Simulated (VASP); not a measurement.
## LiTlTe2: single point with PBE

The system is LiTlTe2.

```xyz
4
Lattice="4.5631 0.0000 0.0000 0.0000 4.5631 0.0000 0.0000 0.0000 6.3304" Properties=species:S:1:pos:R:3 pbc="T T T"
Li    0.0000    0.0000    0.0000
Te    0.0000    2.2816    1.4361
Te    2.2816    0.0000    4.8943
Tl    2.2816    2.2816    3.1652
```

| Item | Value |
| --- | --- |
| Program | VASP 6.6.1 |
| Task | single point |
| Functional | PBE |
| Potentials or basis | VASP PAW PBE potentials, release 64 (Li_sv, Te, Tl_d) |
| Cutoff | 520 eV |
| k mesh | 4 × 4 × 4 |
| Occupations | gaussian, width 0.01 eV |
| Spin | no spin polarisation |
| Dipole correction | no |
| Further INCAR settings | ALGO = Normal; EDIFF = 1e-06; NBANDS = 22 |

| Quantity | Value |
| --- | --- |
| Largest force | 0.193 eV/Å |
| Band gap on the k mesh | 0.18 eV |

Forces on the atoms (eV/Å):
```
Li   0.000  0.000  0.000
Te   0.000  0.000 -0.193
Te   0.000  0.000  0.193
Tl   0.000  0.000  0.000
```

Levels at points of the mesh, in eV from the valence-band top:
```csv
k point,band 12,band 13,band 14,band 15,band 16,band 17
"(0.00, 0.00, 0.00)",-0.23,0.00,0.00,0.18,2.62,4.26
"(0.50, 0.00, 0.00)",-1.85,-1.06,-0.53,1.74,4.44,4.85
"(0.50, 0.50, 0.00)",-1.76,-1.76,-1.12,0.75,2.63,2.63
"(0.00, 0.00, 0.50)",-1.26,-0.85,-0.85,1.52,2.74,4.28
"(0.50, 0.00, 0.50)",-0.93,-0.52,-0.52,0.22,4.22,4.36
"(0.50, 0.50, 0.50)",-2.10,-1.94,-1.59,2.57,4.67,4.67
```

Run time: 38 s on 1 thread of Intel Xeon 8481C, with other jobs on the host, peak memory 0.26 GiB.

Caveat: spin-orbit coupling is left out, which moves the levels of the heavy elements. A k mesh can miss the band edges.
